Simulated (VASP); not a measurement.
A run of VASP 6.6.1 is set up as follows.

File INCAR:

```
SYSTEM = GaSeF
PREC     = Accurate       ! precision mode
ENCUT    = 600            ! plane-wave cutoff, eV
EDIFF    = 1E-6           ! SCF threshold, eV
ISMEAR   = 0              ! smearing method
SIGMA    = 0.15           ! smearing width, eV
LREAL    = .FALSE.        ! projectors in reciprocal space
LASPH    = .TRUE.         ! aspherical terms in the spheres
NELM     = 120            ! most SCF steps
ALGO     = Normal         ! electronic algorithm
ISIF     = 2              ! what is computed and relaxed
LWAVE    = .FALSE.        ! write WAVECAR
LCHARG   = .FALSE.        ! write CHGCAR
GGA      = PE             ! functional
NBANDS   = 35             ! bands
GGA_COMPAT= .FALSE.
```

KPOINTS

```
Automatic mesh
0
G
  3 3 2
  0 0 0
```

POSCAR

```
GaSeF
1.0
    4.5681463651      0.0000000031      0.0000000000
   -2.2840731852      3.9561307989      0.0000000000
    0.0000000000      0.0000000000      8.2292974699
Ga Se F
2 2 2
Direct
    0.0000000000      0.0000000000      0.0000000000
    0.3333333333      0.6666666667      0.5000000000
    0.0000000000      0.0000000000      0.5000000000
    0.3333333333      0.6666666667      0.0000000000
    0.3333333333      0.6666666667      0.2483578934
    0.3333333333      0.6666666667      0.7516421066
```

Potentials or basis: VASP PAW PBE potentials, release 64 (Ga_d, Se, F).

Launch:

```console
$ cat potpaw_PBE.64/Ga_d/POTCAR potpaw_PBE.64/Se/POTCAR potpaw_PBE.64/F/POTCAR > POTCAR
$ mpirun -np 1 vasp_std > vasp.out
```

Question: What does it give for the pressure?

Answer: 0.1 GPa.

Question: Estimate the band gap on the k mesh.

Answer: Zero (bands 26 and 27 overlap by 2.83 eV).

Forces in eV/Å, atoms in the order of the input:
```
Ga   0.000  0.000  0.000
Ga   0.000  0.000  0.000
Se   0.000  0.000  0.000
Se   0.000  0.000  0.000
F    0.000  0.000  0.003
F    0.000  0.000 -0.003
```

Caveat: the k points lie up to 0.53 Å⁻¹ apart, too coarse for converged energies and pressures of a metal.

Time and hardware: the PBE single point behind this (6 atoms in its input) took 58 s of wall time on one MPI rank of Intel Xeon 8481C. The host was shared with other jobs.
